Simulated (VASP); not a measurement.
# Be (Pm-3m) in VASP: notebook, part 2 of 2

VASP 6.6.1. Earlier steps stand in the parts before.

## 3. Relaxation of cell and atoms, PBE

This run uses another cell than the first one, of 11.12 Å³/atom, 1.084 times its volume.

Contents of INCAR:

```
ALGO = Normal
EDIFF = 1E-6
EDIFFG = -0.005
ENCUT = 600
GGA = PE
IBRION = 2
ISIF = 3
ISMEAR = -1
LASPH = T
LCHARG = F
LREAL = F
LWAVE = F
NELM = 80
NSW = 100
PREC = Accurate
SIGMA = 0.05
```

Contents of KPOINTS:

```
k-points
0
Gamma
  15 15 15
```

Contents of POSCAR:

```
Be
1.0
    2.2322827293      0.0000000000      0.0000000000
    0.0000000000      2.2322827293      0.0000000000
    0.0000000000      0.0000000000      2.2322827293
Be
1
Direct
    0.0000000000      0.0000000000      0.0000000000
```

Potentials or basis: VASP PAW PBE potentials, release 64 (Be).

The run is started by

```bash
> cat potpaw_PBE.64/Be/POTCAR > POTCAR
> mpirun -np 1 vasp_std > vasp.out
```

Wall time 6.5 s (1 thread of Intel Xeon 6975P-C (Granite Rapids), shared host); peak memory 0.12 GiB.

The run converged. Its results:

```
Free energy                            : -2.7627 eV
Relaxed volume                         : 10.27 Å³/atom
Relaxed cell                           : a = 2.173 Å, b = 2.173 Å, c = 2.173 Å, α = 90.00°, β = 90.00°, γ = 90.00°
Space group after relaxing (to 0.05 Å) : Pm-3m (No. 221)
Energy gained by relaxing              : 14.9 meV/atom
Ionic steps                            : 4
Pressure after relaxing                : 0.0 GPa
Band gap on the k mesh                 : zero (band 1 reaches 9.66 eV, above the bottom of band 2 at 3.26 eV)
```

Step by step:
```tsv
step	energy change (eV)	largest force (eV/Å)	pressure (GPa)	volume (Å³)
1	0.0000	0.0000	-5.26	11.12
2	-0.0132	0.0000	-1.92	10.55
3	-0.0149	0.0000	-0.13	10.28
4	-0.0149	0.0000	0.00	10.27
```

Final structure:
```
Be
1.0
     2.17343    0.00000    0.00000
     0.00000    2.17343    0.00000
     0.00000    0.00000    2.17343
Be
1
Direct
  0.00000 0.00000 0.00000
```

Levels at points of the mesh, in eV from the Fermi level:
```csv
k point,band 1,band 2,band 3,band 4,band 5
"(0.00, 0.00, 0.00)",-9.71,13.49,13.49,13.49,19.16
```

## 4. Single point, LDA (functional lda, volume scaled by 0.96)

Contents of INCAR:

```
PREC = Accurate
ENCUT = 600
EDIFF = 1E-6
ISMEAR = -1
SIGMA = 0.05
LREAL = F
LASPH = T
NELM = 120
ALGO = Normal
ISIF = 2
LWAVE = F
LCHARG = F
NBANDS = 7
GGA_COMPAT = F
```

Contents of KPOINTS:

```
regular mesh
0
Gamma
  15 15 15
```

Contents of POSCAR:

```
Be
1.0
    2.1435829045      0.0000000000      0.0000000000
    0.0000000000      2.1435829045      0.0000000000
    0.0000000000      0.0000000000      2.1435829045
Be
1
Direct
    0.0000000000      0.0000000000      0.0000000000
```

Potentials or basis: VASP PAW LDA potentials, release 64 (Be).

The run is started by

```bash
> cat potpaw_LDA.64/Be/POTCAR > POTCAR
> mpirun -np 1 vasp_std > vasp.out
```

Wall time 9 s (1 thread of Intel Xeon Platinum 8259CL at 2.50GHz (Skylake/Cascade Lake), shared host); peak memory 0.11 GiB.

Results (log left out):

```yaml
Free_energy: -3.1460 eV
Pressure: -0.2 GPa
Band_gap_on_the_k_mesh: zero (band 1 reaches 9.78 eV, above the bottom of band 2 at 3.49 eV)
```

Levels at points of the mesh, in eV from the Fermi level:
```tsv
k point	band 1	band 2	band 3	band 4
(0.00, 0.00, 0.00)	-9.85	13.67	13.67	13.67
```

Caveat: the cell differs from its parent crystal (functional lda, volume scaled by 0.96).

## 5. Single point, LDA

INCAR is that of step 4.

Contents of KPOINTS:

```
Automatic mesh
0
Gamma
  15 15 15
```

Contents of POSCAR:

```
Be
1.0
    2.1729507032      0.0000000000      0.0000000000
    0.0000000000      2.1729507032      0.0000000000
    0.0000000000      0.0000000000      2.1729507032
Be
1
Direct
    0.0000000000      0.0000000000      0.0000000000
```

The run is started by

```bash
> cat potpaw_LDA.64/Be/POTCAR > POTCAR
> mpirun -np 1 vasp_std > vasp.out
```

Run time: 8.4 s. Hardware: 1 thread of Intel Xeon Platinum 8259CL at 2.50GHz (Skylake/Cascade Lake), shared host; peak memory 0.11 GiB.

Results (log left out):

| Property | Result |
| --- | --- |
| Free energy | -3.1415 eV |
| Pressure | -3.2 GPa |
| Band gap on the k mesh | zero (band 1 reaches 9.34 eV, above the bottom of band 2 at 3.14 eV) |

Levels at points of the mesh, in eV from the Fermi level:
| k point | band 1 | band 2 | band 3 | band 4 | band 5 | band 6 |
| --- | --- | --- | --- | --- | --- | --- |
| (0.00, 0.00, 0.00) | -9.61 | 13.29 | 13.29 | 13.29 | 19.23 | 19.23 |

## 6. Single point, PBEsol

Contents of INCAR:

```
  PREC = Accurate
  ENCUT = 600
  EDIFF = 1E-6
  ISMEAR = -1
  SIGMA = 0.05
  LREAL = F
  LASPH = T
  NELM = 120
  ALGO = Normal
  ISIF = 2
  LWAVE = F
  LCHARG = F
  GGA = PS
  NBANDS = 7
  GGA_COMPAT = F
```

Contents of KPOINTS:

```
regular mesh
0
Gamma
  15 15 15
```

POSCAR is that of step 5.

Potentials or basis: VASP PAW PBE potentials, release 64 (Be).

The run is started by

```bash
> cat potpaw_PBE.64/Be/POTCAR > POTCAR
> mpirun -np 1 vasp_std > vasp.out
```

OUTCAR:

```text
PREC = Accurate
   ENCUT = 600
   EDIFF = 1E-6
   ISMEAR = -1
   LREAL = F
   LASPH = T
   NELM = 120
   ISIF = 2
   GGA = PS

 ion  position               nearest neighbor table
   1  0.000  0.000  0.000-

  LATTYP: Found a simple cubic cell.
 ALAT       =     2.1729507032

  Lattice vectors:

 A1 = (   2.1729507032,   0.0000000000,   0.0000000000)
 A2 = (   0.0000000000,   2.1729507032,   0.0000000000)
 A3 = (   0.0000000000,   0.0000000000,   2.1729507032)

[... 416 lines left out ...]
      6      31.8683      0.00000
      7      37.0947      0.00000

 [... further k-points ...]

------------------------ aborting loop because EDIFF is reached ----------------------------------------

  FORCE on cell =-STRESS in cart. coord.  units (eV):
  Direction    XX          YY          ZZ          XY          YZ          ZX
  --------------------------------------------------------------------------------------
  -------------------------------------------------------------------------------------
  Total       -0.0365957     -0.0365957     -0.0365957      0.0000000     -0.0000000      0.0000000
  in kB       -5.7146720     -5.7146720     -5.7146720      0.0000000     -0.0000000      0.0000000
  external PRESSURE =      -5.7146720 kB  Pullay stress =       0.0000000 kB

 VOLUME and BASIS-vectors are now :
 -----------------------------------------------------------------------------
  energy-cutoff  :      600.00
  volume of cell :       10.26
      direct lattice vectors                 reciprocal lattice vectors
     2.172950703  0.000000000  0.000000000     0.460203721  0.000000000  0.000000000
     0.000000000  2.172950703  0.000000000     0.000000000  0.460203721  0.000000000
     0.000000000  0.000000000  2.172950703     0.000000000  0.000000000  0.460203721

 POSITION                                       TOTAL-FORCE (eV/Angst)
 -----------------------------------------------------------------------------------
      0.00000      0.00000      0.00000         0.000000      0.000000      0.000000
 -----------------------------------------------------------------------------------
    total drift:                               -0.000000     -0.000000     -0.000000

  FREE ENERGIE OF THE ION-ELECTRON SYSTEM (eV)
  ---------------------------------------------------
  free  energy   TOTEN  =        -2.9770341202 eV

  energy  without entropy=       -2.9733907512  energy(sigma->0) =       -2.97521244
```

Run time: 9.4 s. Hardware: 1 thread of Intel Xeon Platinum 8259CL at 2.50GHz (Skylake/Cascade Lake), shared host; peak memory 0.12 GiB.

Results:

| Item | Value |
| --- | --- |
| Free energy | -2.9770 eV |
| Pressure | -0.6 GPa |
| Band gap on the k mesh | zero (band 1 reaches 9.66 eV, above the bottom of band 2 at 3.28 eV) |

Caveat: the PAW data sets were made with another functional, which shifts forces and pressure a little.

## 7. Overview

```tsv
task	level	potentials or basis	cell	cutoff (eV)	gap on the mesh (eV)	pressure (GPa)
single point	PBE	VASP PAW PBE potentials, release 64 (Be)	a = 2.173 Å, 1 atom	520	none	0.1
relaxation of cell and atoms	PBE	VASP PAW PBE potentials, release 64 (Be)	relaxed from a = 2.232 Å, 1 atom	600	none	0.0
single point	LDA	VASP PAW LDA potentials, release 64 (Be)	a = 2.144 Å, 1 atom	600	none	-0.2
single point	LDA	VASP PAW LDA potentials, release 64 (Be)	a = 2.173 Å, 1 atom	600	none	-3.2
single point	PBEsol	VASP PAW PBE potentials, release 64 (Be)	a = 2.173 Å, 1 atom	600	none	-0.6
```

Alike in all rows: no spin polarisation; k mesh 15 × 15 × 15; smearing fermi-dirac 0.05 eV.

Caveats: the PAW data sets were made with another functional, which shifts forces and pressure a little (some runs).

Absolute energies hang on the potentials; compare differences alone.
